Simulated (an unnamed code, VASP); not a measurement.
CuRu in VASP and in the unnamed code

```
Cu Ru
1.0
     2.97901    0.00000    0.00000
     0.00000    2.97901    0.00000
     0.00000    0.00000    2.97901
Cu Ru
1 1
Direct
  0.00000 0.00000 0.00000
  0.50000 0.50000 0.50000
```

Alike in both runs: task relaxation of cell and atoms; functional r2SCAN; k mesh 6 × 6 × 6; occupations gaussian, width 0.1 eV; no spin polarisation.

|  | VASP | unnamed code |
| --- | --- | --- |
| version | VASP 6.6.1 | unnamed code |
| potentials or method | VASP PAW PBE potentials, release 64 (Cu_sv_GW, Ru_sv) | scalar-relativistic, plane waves, PAW |
| plane-wave cutoff (eV) | 900 | 500 |
| valence electrons in the cell | 35 | 35 |

```tsv
	VASP	unnamed code	unnamed code less VASP
gap on the k mesh at the Fermi level, each at its own relaxed structure (eV)	none	none	-
relaxed volume (Å³/atom)	12.57	12.59	+0.026
relaxed length of the cell vector where the two differ most in proportion (Å)	2.929	2.931	+0.0020
```

VASP's potentials were made for PBE, not for r2SCAN. A gap of «none» marks a metal or a gap that the smearing closes.

Run times:

|  | VASP | unnamed code |
| --- | --- | --- |
| wall time | not given | 9 s |
| run on | 1 core | 1 thread |
| processor | Intel Xeon Platinum 8259CL (Skylake/Cascade Lake) | AMD EPYC 7R43 (Zen 3) |
| launch command | `mpirun -np 1 vasp_std > vasp.out` | `dft run input.yaml --threads 1 --pin off --max-ram 2560MiB --backend cpu --events-out ev --progress --plain --runs-dir out` |

Each run was timed once on a shared host, so it is rough. The unnamed code's time covers its whole relaxation, of 4 steps. The unnamed code was a development build.
